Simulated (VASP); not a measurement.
Write the native input for VASP 6.6.1 that does the following.

| Property | Result |
| --- | --- |
| Task | single point |
| Functional | PBEsol |
| Potentials or basis | VASP PAW PBE potentials, release 64 (Eu) |
| Cutoff | 600 eV |
| k mesh | 14 × 14 × 14 |
| Occupations | gaussian, width 0.1 eV |
| Spin | no spin polarisation |
| Dipole correction | no |
| Further INCAR settings | ALGO = Normal; EDIFF = 1e-06; NBANDS = 14 |

The structure of Eu lies in POSCAR:

```
Eu
1.0
   -1.5624744189      1.5624744189      1.5624744189
    1.5624744189     -1.5624744189      1.5624744189
    1.5624744189      1.5624744189     -1.5624744189
Eu
1
Direct
    0.0000000000      0.0000000000      0.0000000000
```

One way to write it, as run:

INCAR

```
PREC = Accurate
ENCUT = 600
EDIFF = 1E-6
ISMEAR = 0
SIGMA = 0.1
LREAL = F
LASPH = T
NELM = 200
ALGO = Normal
ISIF = 2
LWAVE = F
LCHARG = F
GGA = PS
NBANDS = 14
GGA_COMPAT = F
LMAXMIX = 6
```

KPOINTS

```
regular mesh
0
Gamma
  14 14 14
```

Potentials or basis: VASP PAW PBE potentials, release 64 (Eu).

Run with:

```sh
$ cat potpaw_PBE.64/Eu/POTCAR > POTCAR
$ mpirun -np 1 vasp_std > vasp.out
```

It gave:

The pressure is 14.1 GPa and the band gap on the k mesh is zero (an odd number of electrons rules out a gap without spin polarisation).

Caveat: the cell stands under pressure; the PAW data sets were made with another functional, which shifts forces and pressure a little; spin-orbit coupling is left out, which moves the levels of the heavy elements; semilocal functionals describe open f shells poorly, which spoils levels, moments and volumes.

Wall time 41 s on 1 thread of Intel(R) Xeon(R) Processor (Emerald Rapids), with other jobs on the host, peak memory 0.18 GiB.
